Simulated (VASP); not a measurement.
# TaW (Cmmm) in VASP: single point with LDA

Aim: the single point of TaW with LDA.

All numbers are computed with VASP 6.6.1; they aren't measurements. Logs are shortened: lines on timing, memory, paths and dates and some standing lists are left out, and cuts for length are marked.

**1. The cell of the first run**

It takes space group Cmmm (No. 65, orthorhombic). Conventional cell: a = 3.228 Å, b = 4.614 Å, c = 4.521 Å, α = 90.00°, β = 90.00°, γ = 90.00°. Ta (site symmetry mmm) has 8 W at 2.78 to 3.23 Å and 6 Ta at 2.82 to 3.23 Å within 3.7 Å. W (site symmetry mmm) has 8 Ta at 2.78 to 3.23 Å and 6 W at 2.82 to 3.23 Å within 3.7 Å.

**2. Single point, LDA**

Contents of INCAR:

```
SYSTEM = TaW
PREC = Accurate
ENCUT = 500
EDIFF = 1E-6
ISMEAR = -1
SIGMA = 0.1
LREAL = .FALSE.
LASPH = .TRUE.
NELM = 120
ALGO = Normal
ISIF = 2
LWAVE = .FALSE.
LCHARG = .FALSE.
NBANDS = 20
GGA_COMPAT = .FALSE.
```

Contents of KPOINTS:

```
Automatic mesh
0
G
  9 9 6
  0 0 0
```

Contents of POSCAR:

```
TaW
1.0
    1.6141300000     -2.3070300000      0.0000000000
    1.6141300000      2.3070300000      0.0000000000
    0.0000000000      0.0000000000      4.5214000000
Ta W
1 1
Direct
    0.0000000000      0.0000000000      0.0000000000
    0.5000000000      0.5000000000      0.5000000000
```

Potentials or basis: VASP PAW LDA potentials, release 64 (Ta_pv, W_sv).

The run is started by

```bash
$ cat potpaw_LDA.64/Ta_pv/POTCAR potpaw_LDA.64/W_sv/POTCAR > POTCAR
$ mpirun -np 1 vasp_std > vasp.out
```

OUTCAR:

```text
SYSTEM = TaW
   PREC = Accurate
   ENCUT = 500
   EDIFF = 1E-6
   ISMEAR = -1
   LREAL = .FALSE.
   LASPH = .TRUE.
   NELM = 120
   ISIF = 2

 ion  position               nearest neighbor table
   1  0.000  0.000  0.000-   2 2.78   2 2.78   2 2.78   2 2.78   2 3.23   2 3.23   2 3.23   2 3.23

   2  0.500  0.500  0.500-   1 2.78   1 2.78   1 2.78   1 2.78   1 3.23   1 3.23   1 3.23   1 3.23

  LATTYP: Found a base centered orthorhombic cell.
 ALAT       =     3.2282600000
 B/A-ratio  =     1.4292714961
 C/A-ratio  =     1.4005687274

  Lattice vectors:

 A1 = (   1.6141300000,  -2.3070300000,   0.0000000000)
 A2 = (   1.6141300000,   2.3070300000,   0.0000000000)
 A3 = (   0.0000000000,   0.0000000000,   4.5214000000)

Analysis of symmetry for initial positions (statically):
=====================================================================
 Subroutine PRICEL returns:
 Original cell was already a primitive cell.

 Routine SETGRP: Setting up the symmetry group for a
 base centered orthorhombic supercell.

 Subroutine GETGRP returns: Found  8 space group operations
 (whereof  8 operations were pure point group operations)
 out of a pool of  8 trial point group operations.

The static configuration has the point symmetry D_2h.

Analysis of symmetry for dynamics (positions and initial velocities):
=====================================================================
 Subroutine PRICEL returns:
 Original cell was already a primitive cell.

 Routine SETGRP: Setting up the symmetry group for a
 base centered orthorhombic supercell.

 Subroutine GETGRP returns: Found  8 space group operations
 (whereof  8 operations were pure point group operations)
 out of a pool of  8 trial point group operations.

The dynamic configuration has the point symmetry D_2h.

 Subroutine INISYM returns: Found  8 space group operations
 (whereof  8 operations are pure point group operations),
 and found     1 'primitive' translations

----------------------------------------------------------------------------------------

                                     Primitive cell

  volume of cell :      33.6740

  direct lattice vectors                    reciprocal lattice vectors
     1.614130000 -2.307030000  0.000000000     0.309764393 -0.216728868  0.000000000
     1.614130000  2.307030000  0.000000000     0.309764393  0.216728868  0.000000000
     0.000000000  0.000000000  4.521400000     0.000000000  0.000000000  0.221170434

  length of vectors
     2.815635466  2.815635466  4.521400000     0.378054733  0.378054733  0.221170434

  position of ions in fractional coordinates (direct lattice)
     0.000000000  0.000000000  0.000000000
     0.500000000  0.500000000  0.500000000

  ion indices of the primitive-cell ions
   primitive index   ion index
                 1           1
                 2           2

----------------------------------------------------------------------------------------

 KPOINTS: Automatic mesh

Automatic generation of k-mesh.
 Grid dimensions read from file:
 generate k-points for:    9    9    6

 Generating k-lattice:

  Cartesian coordinates                     Fractional coordinates (reciprocal lattice)
     0.034418266 -0.024080985  0.000000000     0.111111111  0.000000000  0.000000000
     0.034418266  0.024080985  0.000000000     0.000000000  0.111111111  0.000000000
     0.000000000  0.000000000  0.036861739     0.000000000  0.000000000  0.166666667

  Length of vectors
     0.042006081  0.042006081  0.036861739

  Shift w.r.t. Gamma in fractional coordinates (k-lattice)
     0.000000000  0.000000000  0.000000000

 Subroutine IBZKPT returns following result:
 ===========================================

 Found    100 irreducible k-points:

 Following reciprocal coordinates:
            Coordinates               Weight
  0.000000  0.000000  0.000000      1.000000
  0.111111 -0.000000  0.000000      4.000000
  0.222222 -0.000000  0.000000      4.000000
  0.333333 -0.000000  0.000000      4.000000
  0.444444 -0.000000  0.000000      4.000000
  0.111111  0.111111  0.000000      2.000000
[... 16 lines left out ...]
 -0.333333  0.333333  0.000000      2.000000
  0.444444  0.444444  0.000000      2.000000
 [... further k-points ...]
   k-points           NKPTS =    100   k-points in BZ     NKDIM =    100   number of bands    NBANDS=     20
   number of dos      NEDOS =    301   number of ions     NIONS =      2
   total plane-waves  NPLWV =  20736
   dimension x,y,z NGX =    24 NGY =   24 NGZ =   36
   dimension x,y,z NGXF=    48 NGYF=   48 NGZF=   72
   ions per type =               1   1
   NGX,Y,Z   is equivalent  to a cutoff of  14.17, 14.17, 13.24 a.u.
   NGXF,Y,Z  is equivalent  to a cutoff of  28.34, 28.34, 26.47 a.u.
 SYSTEM =  TaW
   PREC   = accura    normal or accurate (medium, high low for compatibility)
   ISTART =      0    job   : 0-new  1-cont  2-samecut
   ICHARG =      2    charge: 1-file 2-atom 10-const
   ISPIN  =      1    spin polarized calculation?
   LNONCOLLINEAR =      F non collinear calculations
   LSORBIT =      F    spin-orbit coupling
   LASPH  =      T    aspherical Exc in radial PAW
   ENCUT  =  500.0 eV  36.75 Ry    6.06 a.u.   5.13  5.13  8.24*2*pi/ulx,y,z
   NELM   =    120;   NELMIN=  2; NELMDL= -5     # of ELM steps
   EDIFF  = 0.1E-05   stopping-criterion for ELM
   LREAL  =      F    real-space projection
   EDIFFG = 0.1E-04   stopping-criterion for IOM
   NSW    =      0    number of steps for IOM
   IBRION =     -1    ionic relax: 0-MD 1-quasi-New 2-CG
   NFREE  =      0    steps in history (QN), initial steepest desc. (CG)
   ISIF   =      2    stress and relaxation
   ISYM   =      2    0-nonsym 1-usesym 2-fastsym
   POTIM  = 0.5000    time-step for ionic-motion
   TEBEG  =    0.0;   TEEND  =   0.0 temperature during run
   PSTRESS=    0.0 pullay stress
   NELECT =      25.0000    total number of electrons
   NUPDOWN=      -1.0000    fix difference up-down
   EMIN   =  10.00;   EMAX   =-10.00  energy-range for DOS
   EFERMI =   0.00;   METHOD = LEGACY
   ISMEAR =    -1;   SIGMA  =   0.10  broadening in eV -4-tet -1-fermi 0-gaus
   EFERMI_NEDOS =   21; number of points for ismear=-14 and -15
   IALGO  =     38    algorithm
   IMIX   =      4    mixing-type and parameters
     AMIX     =   0.40;   BMIX     =  1.00
     AMIX_MAG =   1.60;   BMIX_MAG =  1.00
  volume/ion in A,a.u.               =      16.84       113.62
  Fermi-wavevector in a.u.,A,eV,Ry     =   1.482370  2.801273 29.897724  2.197421
  Thomas-Fermi vector in A             =   2.596164
   LORBIT       =      0    0 simple, 1 ext, 2 COOP (PROOUT), +10 PAW based schemes
   GGA     = CA    functional components
   LHFCALC =     F    Hartree Fock is set to
   AEXX    =    0.0000 exact exchange contribution
   IVDW    =     0    specifies the selected vdW correction
   LEPSILON=     F    determine dielectric tensor
   LRPA    =     F    only Hartree local field effects (RPA)
 non-spin polarized calculation
  energy-cutoff  :      500.00
  volume of cell :       33.67
 maximum number of plane-waves:       871
 NGX is ok and might be reduce to    24

 number of electron      24.9999999 magnetization

 Free energy of the ion-electron system (eV)
  ---------------------------------------------------
  ext. energy  EPLUGINS =         0.00000000
  ---------------------------------------------------
  free energy    TOTEN  =       -27.05799451 eV

  energy without entropy =      -27.00359333  energy(sigma->0) =      -27.03079392

 E-fermi :   7.9275     XC(G=0): -13.3150

 val. band max:        7.9267619382   @ k =  -0.2222   0.1111   0.5000
 cond. band min:       7.9549944033   @ k =   0.0000   0.0000   0.3333
 fundamental gap:      0.0282324651
 Fermi energy:         7.9274582927

 k-point     1 :       0.0000    0.0000    0.0000
  band No.  band energies     occupation
      1     -65.0708      2.00000
      2     -29.6575      2.00000
      3     -29.2520      2.00000
      4     -29.0786      2.00000
      5     -25.4623      2.00000
      6     -25.0876      2.00000
[... 12 lines left out ...]
     19      15.4657      0.00000
     20      19.9231      0.00000

 k-point     2 :       0.1111   -0.0000    0.0000
  band No.  band energies     occupation
      1     -65.0650      2.00000
      2     -29.6374      2.00000
      3     -29.3057      2.00000
      4     -29.1194      2.00000
      5     -25.4620      2.00000
      6     -25.1713      2.00000
[... 12 lines left out ...]
     19      16.0674      0.00000
     20      19.3044      0.00000

 k-point     3 :       0.2222   -0.0000    0.0000
  band No.  band energies     occupation
      1     -65.0504      2.00000
      2     -29.5859      2.00000
      3     -29.4981      2.00000
      4     -29.1614      2.00000
      5     -25.4617      2.00000
      6     -25.4562      2.00000
[... 12 lines left out ...]
     19      17.8069      0.00000
     20      17.8484      0.00000

 k-point     4 :       0.3333   -0.0000    0.0000
  band No.  band energies     occupation
      1     -65.0338      2.00000
      2     -29.7376      2.00000
      3     -29.5264      2.00000
      4     -29.1802      2.00000
      5     -25.7925      2.00000
      6     -25.4621      2.00000
[... 12 lines left out ...]
     19      16.7689      0.00000
     20      20.0334      0.00000

 k-point     5 :       0.4444   -0.0000    0.0000
  band No.  band energies     occupation
      1     -65.0229      2.00000
      2     -29.8932      2.00000
      3     -29.4870      2.00000
      4     -29.1887      2.00000
      5     -26.0066      2.00000
      6     -25.4627      2.00000
[... 12 lines left out ...]
     19      17.2916      0.00000
     20      18.1972      0.00000

 k-point     6 :       0.1111    0.1111    0.0000
  band No.  band energies     occupation
      1     -65.0581      2.00000
      2     -29.6041      2.00000
      3     -29.3699      2.00000
      4     -29.1788      2.00000
      5     -25.4743      2.00000
      6     -25.2722      2.00000
[... 12 lines left out ...]
     19      17.2739      0.00000
     20      17.9753      0.00000

 k-point     7 :       0.2222    0.1111    0.0000
  band No.  band energies     occupation
      1     -65.0432      2.00000
      2     -29.5493      2.00000
      3     -29.5343      2.00000
      4     -29.2547      2.00000
      5     -25.5152      2.00000
      6     -25.4770      2.00000
[... 12 lines left out ...]
     19      16.4360      0.00000
     20      18.9580      0.00000
[... 277 lines left out ...]
 k-point    20 :       0.3333    0.3333    0.0000
  band No.  band energies     occupation
      1     -65.0016      2.00000
      2     -29.7357      2.00000
      3     -29.6534      2.00000
      4     -29.4529      2.00000
      5     -25.7785      2.00000
      6     -25.6636      2.00000
[... 12 lines left out ...]
     19      16.2853      0.00000
     20      18.5187      0.00000

 k-point    21 :       0.4444    0.3333    0.0000
  band No.  band energies     occupation
      1     -64.9944      2.00000
      2     -29.8609      2.00000
      3     -29.6065      2.00000
      4     -29.4568      2.00000
      5     -25.9415      2.00000
      6     -25.5809      2.00000
[... 12 lines left out ...]
     19      16.6264      0.00000
     20      18.2367      0.00000

 k-point    22 :      -0.4444    0.3333    0.0000
  band No.  band energies     occupation
      1     -64.9964      2.00000
      2     -29.8612      2.00000
      3     -29.5591      2.00000
      4     -29.4792      2.00000
      5     -25.9424      2.00000
      6     -25.5006      2.00000
[... 12 lines left out ...]
     19      18.0791      0.00000
     20      18.2222      0.00000

 k-point    23 :      -0.3333    0.3333    0.0000
  band No.  band energies     occupation
      1     -65.0067      2.00000
      2     -29.7486      2.00000
      3     -29.5214      2.00000
      4     -29.5095      2.00000
      5     -25.7985      2.00000
      6     -25.4428      2.00000
[... 12 lines left out ...]
     19      16.6911      0.00000
     20      18.5082      0.00000

 k-point    24 :       0.4444    0.4444    0.0000
  band No.  band energies     occupation
      1     -64.9870      2.00000
      2     -29.9336      2.00000
      3     -29.6186      2.00000
      4     -29.4579      2.00000
      5     -26.0356      2.00000
      6     -25.5771      2.00000
[... 12 lines left out ...]
     19      15.9026      0.00000
     20      18.3213      0.00000

 [... further k-points ...]
[... 5 lines left out ...]
  --------------------------------------------------------------------------------------
  -------------------------------------------------------------------------------------
  Total       -1.7718186     -1.9072946     -1.8741727      0.0000000      0.0000000      0.0000000
  in kB      -84.3014723    -90.7472932    -89.1713833      0.0000000      0.0000000      0.0000000
  external PRESSURE =     -88.0733829 kB  Pullay stress =       0.0000000 kB

 VOLUME and BASIS-vectors are now :
 -----------------------------------------------------------------------------
  energy-cutoff  :      500.00
  volume of cell :       33.67
      direct lattice vectors                 reciprocal lattice vectors
     1.614130000 -2.307030000  0.000000000     0.309764393 -0.216728868  0.000000000
     1.614130000  2.307030000  0.000000000     0.309764393  0.216728868  0.000000000
     0.000000000  0.000000000  4.521400000     0.000000000  0.000000000  0.221170434

 POSITION                                       TOTAL-FORCE (eV/Angst)
 -----------------------------------------------------------------------------------
      0.00000      0.00000      0.00000        -0.000000     -0.000000      0.000000
      1.61413      0.00000      2.26070         0.000000      0.000000      0.000000
 -----------------------------------------------------------------------------------
    total drift:                                0.000000      0.000000     -0.000000

  FREE ENERGIE OF THE ION-ELECTRON SYSTEM (eV)
  ---------------------------------------------------
  free  energy   TOTEN  =       -27.0579945134 eV

  energy  without entropy=      -27.0035933299  energy(sigma->0) =      -27.03079392
```

Run time: 62 s. Hardware: 1 thread of Intel Xeon 8259CL, shared host; peak memory 0.19 GiB.

Results:

- Free energy: -27.0580 eV
- Pressure: -8.8 GPa
- Band gap on the k mesh: zero (an odd number of electrons rules out a gap without spin polarisation)

Caveat: the cell stands under tension; spin-orbit coupling is left out, which moves the levels of the heavy elements.

The gap in the log of VASP goes by the Fermi energy; the results here count the filled bands.